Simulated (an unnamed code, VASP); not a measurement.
Au: VASP beside the unnamed code

Contents of POSCAR:

```
Au
1.0
    0.0000000000      2.0148175000      2.0148175000
    2.0148175000      0.0000000000      2.0148175000
    2.0148175000      2.0148175000      0.0000000000
Au
1
Direct
    0.0000000000      0.0000000000      0.0000000000
```

File INCAR.step1:

```
SYSTEM = Au
PREC = Accurate ; ENCUT = 520
ISMEAR = 0 ; SIGMA = 0.15
LREAL = .False. ; LASPH = .True.
NELM = 60 ; NBANDS = 12
GGA = PE ; ALGO = Normal
EDIFF = 1E-4 ; LWAVE = .True.
LCHARG = .False.
```

The input INCAR.step2:

```
SYSTEM = Au
PREC = Accurate ; ENCUT = 520
EDIFF = 1E-7 ; ISMEAR = 0
SIGMA = 0.15 ; LREAL = .False.
LASPH = .True. ; NELM = 60
ALGO = Normal ; ISIF = 2
LWAVE = .False. ; LCHARG = .False.
METAGGA = R2SCAN ; LMIXTAU = .True.
NBANDS = 12 ; ISTART = 1
```

Contents of KPOINTS:

```
regular mesh
0
Gamma
  20 20 20
  0 0 0
```

Input for the unnamed code:

```yaml
crystal:
  lattice:
    - [0.0, 2.0148175, 2.0148175]
    - [2.0148175, 0.0, 2.0148175]
    - [2.0148175, 2.0148175, 0.0]
  atoms:
    - { symbol: Au, position: [0.0, 0.0, 0.0] }
basis:
  ecutwfc: 500
kpoints:
  mp_grid: { grid: [20, 20, 20] }
hamiltonian:
  xc: r2scan
scf:
  occupations: { method: gaussian, width: 0.15 }
output:
  forces: true
  stress: true
  eigenvalues: true
```

Change from the starting cell: strain -0.015 along x and y, -0.015 along z, atoms carried along.

Alike in both runs: task single point; functional r2SCAN; k mesh 20 × 20 × 20; occupations gaussian, width 0.15 eV; no spin polarisation.

```csv
,VASP,unnamed code
version,VASP 6.6.1,unnamed code
potentials or method,"VASP PAW PBE potentials, release 64 (Au)","scalar-relativistic, plane waves, PAW"
plane-wave cutoff (eV),520,500
valence electrons in the cell,11,19
```

|  | VASP | unnamed code | unnamed code less VASP |
| --- | --- | --- | --- |
| gap on the k mesh at the Fermi level (eV) | none | none | - |
| pressure (GPa) | 13.7 | 13.2 | -0.47 |

VASP's potentials were made for PBE, not for r2SCAN. A gap of «none» marks a metal or a gap that the smearing closes. With one functional, cell and mesh, what is left measures potentials, basis and numerics. VASP's potentials hold 11 valence electrons a cell and the unnamed code's 19, so a difference there can come from the potentials and not from the codes.

Neither program's run includes spin-orbit coupling.

Time and hardware:

|  | VASP | unnamed code |
| --- | --- | --- |
| wall time | not given | 15 s |
| run on | 1 core | 1 thread |
| processor | Intel Xeon 8259CL | Intel Xeon at 2.5 GHz (Skylake/Cascade Lake) |
| launch command | `mpirun -np 1 vasp_std > vasp.out` | `dft run input.yaml --threads 1 --pin off --max-ram 2560MiB --backend cpu --events-out ev --progress --plain --runs-dir out` |

Each run was timed once on a shared host, so it is rough. A time includes anything else that the run computed. The unnamed code was a development build. These times show the scale of the cost.
